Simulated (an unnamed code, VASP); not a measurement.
B26N27: VASP beside the unnamed code

```xyz
53
Lattice="0.0000 5.4390 5.4390 5.4390 0.0000 5.4390 5.4390 5.4390 0.0000" Properties=species:S:1:pos:R:3 pbc="T T T"
B     1.7696    1.7808   -0.0416
B     3.6403    3.6197    0.0221
B     1.8461    0.0174    1.7972
B     3.6260    1.8130    1.8130
B     5.4286    3.6383    1.8287
B     3.5918   -0.0467    3.6399
B     5.4623    1.8357    3.6262
B     7.2520    3.6260    3.6260
B    -0.0304    1.8486    1.7859
B     1.8130    3.6260    1.8130
B     3.6587    5.4335    1.7727
B     1.8130    1.8130    3.6260
B     3.6260    3.6260    3.6260
B     5.4390    5.4390    3.6260
B     3.5947    1.8174    5.4439
B     5.4390    3.6260    5.4390
B     7.2520    5.4390    5.4390
B     0.0430    3.6289    3.6152
B     1.7746    5.5051    3.5863
B     3.6260    7.2520    3.6260
B     1.7839    3.6109    5.4233
B     3.6260    5.4390    5.4390
B     5.4390    7.2520    5.4390
B     3.6260    3.6260    7.2520
B     5.4390    5.4390    7.2520
B     7.2520    7.2520    7.2520
N     2.7195    2.7195    2.7195
N     4.5580    4.5382    2.7295
N     6.2866    6.3524    2.6787
N     4.5243    2.7739    4.5294
N     6.3455    4.5325    4.5325
N     8.1675    6.3168    4.5296
N     6.3474    2.7511    6.3088
N     8.1889    4.5253    6.3862
N     9.9936    6.3739    6.3504
N     2.7152    4.5440    4.5406
N     4.5325    6.3455    4.5325
N     6.4033    8.1881    4.5257
N     4.5325    4.5325    6.3455
N     6.3455    6.3455    6.3455
N     8.1585    8.1585    6.3455
N     6.3232    4.5544    8.1484
N     8.1585    6.3455    8.1585
N     9.9715    8.1585    8.1585
N     2.6905    6.3461    6.3401
N     4.5572    8.1594    6.3510
N     6.3550    9.9911    6.3663
N     4.4822    6.4071    8.1207
N     6.3455    8.1585    8.1585
N     8.1585    9.9715    8.1585
N     6.3541    6.3477    9.9807
N     8.1585    8.1585    9.9715
N     9.9831   10.0236    9.9783
```

Alike in both runs: task relaxation of the atoms; functional PBE; k mesh 2 × 2 × 2; occupations gaussian, width 0.05 eV; collinear spin.

|  | VASP | unnamed code |
| --- | --- | --- |
| version | VASP 6.6.1 | unnamed code |
| potentials or method | VASP PAW PBE potentials, release 64 (B, N) | scalar-relativistic, plane waves, PAW |
| plane-wave cutoff (eV) | 520 | 420 |
| valence electrons in the cell | 213 | 213 |

```csv
,VASP,unnamed code,unnamed code less VASP
net moment per atom (μB),0.02,0.02,0.000
size of the moment on the site where the two differ most (μB),0.19,0.13,-0.061
```

Site moments also hang on the region over which each program counts them.

The k mesh is coarse, so the values compare programs but aren't converged.

Cost of the runs:

- unnamed code: 87 s of wall time on 4 threads of an Arm Neoverse V2, started by `dft run input.yaml --threads 4 --pin off --max-ram 10240MiB --backend cpu --events-out ev --progress --plain --runs-dir out`.

Each run was timed once on a shared host, so it is rough. The unnamed code's time covers its whole relaxation, of 4 steps. The unnamed code was a development build.
